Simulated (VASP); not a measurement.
Here is a VASP 6.6.1 calculation.

The input INCAR:

```
SYSTEM = Ca2B3
PREC = Accurate
ENCUT = 520
EDIFF = 1E-6
ISMEAR = 0
SIGMA = 0.1
LREAL = .FALSE.
LASPH = .TRUE.
NELM = 60
ALGO = Normal
ISIF = 2
LWAVE = .FALSE.
LCHARG = .FALSE.
GGA = PE
NBANDS = 22
```

File KPOINTS:

```
Automatic mesh
0
G
  12 12 12
  0 0 0
```

File POSCAR:

```
Ca2B3
1.0
    1.6335611483      0.9431369687      8.0620293887
   -1.6335611483      0.9431369687      8.0620293887
    0.0000000000     -1.8862739374      8.0620293887
Ca B
2 3
Direct
    0.4145320237      0.4145320237      0.4145320237
    0.5854679763      0.5854679763      0.5854679763
    0.0000000000      0.0000000000      0.0000000000
    0.1664708547      0.1664708547      0.1664708547
    0.8335291453      0.8335291453      0.8335291453
```

Potentials or basis: VASP PAW PBE potentials, release 64 (Ca_sv, B).

The run is started by

```bash
$ cat potpaw_PBE.64/Ca_sv/POTCAR potpaw_PBE.64/B/POTCAR > POTCAR
$ mpirun -np 1 vasp_std > vasp.out
```

Estimate the largest force.

0.010 eV/Å.

Predict the band gap on the k mesh.

zero (an odd number of electrons rules out a gap without spin polarisation).

What does it give for the pressure?

0.2 GPa.

Forces in eV/Å, atoms in the order of the input:
```
Ca   0.000  0.000 -0.010
Ca   0.000  0.000  0.010
B    0.000  0.000  0.000
B    0.000  0.000  0.001
B    0.000  0.000 -0.001
```

Caveat: an odd number of electrons without spin polarisation forces a metal; a magnetic or distorted state may lie lower.

Cost: the PBE single point behind this (5 atoms in its input) took 18 min on one MPI rank of Intel Xeon 6975P-C (Granite Rapids). The host was shared, so the time is rough.
